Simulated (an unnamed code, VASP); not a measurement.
# AlAs: VASP beside the unnamed code

```
CELL_PARAMETERS angstrom
4.05003 0.00000 0.00000
0.00000 5.72761 0.00000
0.00000 0.00000 25.12509
ATOMIC_POSITIONS crystal
Al 0.50000 0.50000 0.29851
Al 0.00000 0.00000 0.37910
Al 0.50000 0.50000 0.45970
Al 0.00000 0.00000 0.54030
Al 0.50000 0.50000 0.62090
Al 0.00000 0.00000 0.70149
As 0.00000 0.25000 0.29851
As 0.50000 0.75000 0.37910
As 0.00000 0.25000 0.45970
As 0.50000 0.75000 0.54030
As 0.00000 0.25000 0.62090
As 0.50000 0.75000 0.70149
```

Alike in both runs: task single point; functional PBE; k mesh 7 × 5 × 1; occupations gaussian, width 0.05 eV; no spin polarisation.

|  | VASP | unnamed code |
| --- | --- | --- |
| version | VASP 6.6.1 | unnamed code |
| potentials or method | VASP PAW PBE potentials, release 64 (Al, As) | scalar-relativistic, plane waves, PAW |
| plane-wave cutoff (eV) | 520 | 420 |
| valence electrons in the cell | 48 | 108 |

The unnamed code gave:

```
gap on the k mesh at the Fermi level (eV) : 0.69
least direct gap on the mesh (eV)         : 0.79
rms of the force components (eV/Å)        : 0.550
```

What did VASP give for the same quantities?

gap on the k mesh at the Fermi level (eV): 0.69; least direct gap on the mesh (eV): 0.78; rms of the force components (eV/Å): 0.548.

VASP's potentials hold 48 valence electrons a cell and the unnamed code's 108, so a difference there can come from the potentials and not from the codes.

Time and hardware:

|  | VASP | unnamed code |
| --- | --- | --- |
| wall time | not given | 99 s |
| run on | 1 core | 1 thread |
| processor | Intel Xeon Platinum 8375C (Ice Lake) | Intel Xeon at 2.5 GHz (Skylake/Cascade Lake) |
| launch command | `mpirun -np 1 vasp_std > vasp.out` | `dft run input.yaml --threads 1 --pin off --max-ram 2560MiB --backend cpu --events-out ev --progress --plain --runs-dir out` |

Each run was timed once on a shared host, so it is rough. A run may also have computed things that aren't shown. The unnamed code was a development build. These times show the scale of the cost.
